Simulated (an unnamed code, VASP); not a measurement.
## HfIn4SiO6 in VASP and in the unnamed code

```
Hf In Si O
1.0
     3.23023   -5.57768   -0.02470
     3.23023    5.57768   -0.02470
    -1.49068    0.00000    6.32030
Hf In Si O
1 4 1 6
Direct
  0.10178 0.10178 0.00912
  0.79222 0.48204 0.00818
  0.48204 0.79222 0.00818
  0.54472 0.21983 0.48398
  0.21983 0.54472 0.48398
  0.85433 0.85433 0.44523
  0.83500 0.58822 0.38104
  0.58822 0.83500 0.38104
  0.02899 0.02899 0.29500
  0.97920 0.97920 0.69555
  0.42852 0.14514 0.07435
  0.14514 0.42852 0.07435
```

Alike in both runs: task single point; functional HSE06; k mesh 2 × 2 × 2; occupations fermi-dirac, width 0.05 eV; no spin polarisation.

|  | VASP | unnamed code |
| --- | --- | --- |
| version | VASP 6.6.1 | unnamed code |
| potentials or method | VASP PAW PBE potentials, release 64 (Hf_pv, In_d, Si, O) | unnamed-code PAW |
| plane-wave cutoff (eV) | 520 | 420 |
| valence electrons in the cell | 102 | 118 |

|  | VASP | unnamed code | unnamed code less VASP |
| --- | --- | --- | --- |
| gap on the k mesh at the Fermi level (eV) | 1.52 | 1.55 | +0.024 |
| least direct gap on the mesh (eV) | 1.88 | 1.90 | +0.017 |
| pressure (GPa) | -3.2 | -2.8 | +0.47 |
| traceless stress, the component that is largest in VASP (GPa) | -0.37 | -0.19 | +0.176 |
| rms of the force components (eV/Å) | 0.152 | 0.150 | -0.0016 |

Atom by atom the forces differ by 0.080 eV/Å (rms over components). VASP's potentials hold 102 valence electrons a cell and the unnamed code's 118, so a difference there can come from the potentials and not from the codes.

The k mesh is coarse, so the values compare programs but aren't converged. Neither program's run includes spin-orbit coupling.

How long it took:

|  | VASP | unnamed code |
| --- | --- | --- |
| wall time | not given | 31 s |
| run on | 2 cores (one MPI rank each) | 8 threads |
| processor | AMD EPYC 7R43 (Zen 3) | Arm Neoverse V2 |
| launch command | `mpirun -np 2 vasp_std > vasp.out` | `dft run input.yaml --threads 8 --pin off --max-ram 20480MiB --backend cpu --events-out ev --progress --plain --runs-dir out` |

Each time is that of a single run on a host shared with other jobs, which can slow it. A run may also have computed things that aren't shown. The unnamed code was a development build. These times show the scale of the cost.
